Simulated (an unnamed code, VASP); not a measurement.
**Two plane-wave programs on GaO**

```
Ga O
1.0
     3.10719    0.00000    0.00000
    -1.55359    2.69090    0.00000
     0.00000    0.00000   13.43865
Ga O
4 4
Cartesian
  0.0000 1.7939 2.1084
  1.5536 0.8970 8.8277
  0.0000 1.7939 4.6109
  1.5536 0.8970 11.3303
  0.0000 1.7939 8.1044
  1.5536 0.8970 1.3850
  0.0000 1.7939 12.0536
  1.5536 0.8970 5.3343
```

Alike in both runs: task relaxation of cell and atoms; functional PBE; k mesh 12 × 12 × 2; occupations gaussian, width 0.02 eV; no spin polarisation.

```csv
,VASP,unnamed code
version,VASP 6.6.1,unnamed code
potentials or method,"VASP PAW PBE potentials, release 64 (Ga_d, O)","scalar-relativistic, plane waves, PAW"
plane-wave cutoff (eV),600,420
valence electrons in the cell,76,76
```

```csv
,VASP,unnamed code,unnamed code less VASP
"gap on the k mesh at the Fermi level, each at its own relaxed structure (eV)",1.11,1.20,+0.087
relaxed volume (Å³/atom),14.21,14.46,+0.254
relaxed length of the cell vector where the two differ most in proportion (Å),13.569,13.856,+0.2863
```

Time and hardware:

|  | VASP | unnamed code |
| --- | --- | --- |
| wall time | not given | 36 s |
| run on | 1 core | 4 threads |
| processor | AMD EPYC 7R13 | Intel Xeon at 2.7 GHz |
| launch command | `mpirun -np 1 vasp_std > vasp.out` | `dft run input.yaml --threads 4 --pin off --max-ram 12288MiB --backend cpu --events-out ev --progress --plain --runs-dir out` |

Each run was timed once on a host shared with other jobs, which can slow it. The unnamed code's time covers its whole relaxation, of 9 steps. The unnamed code was a development build.
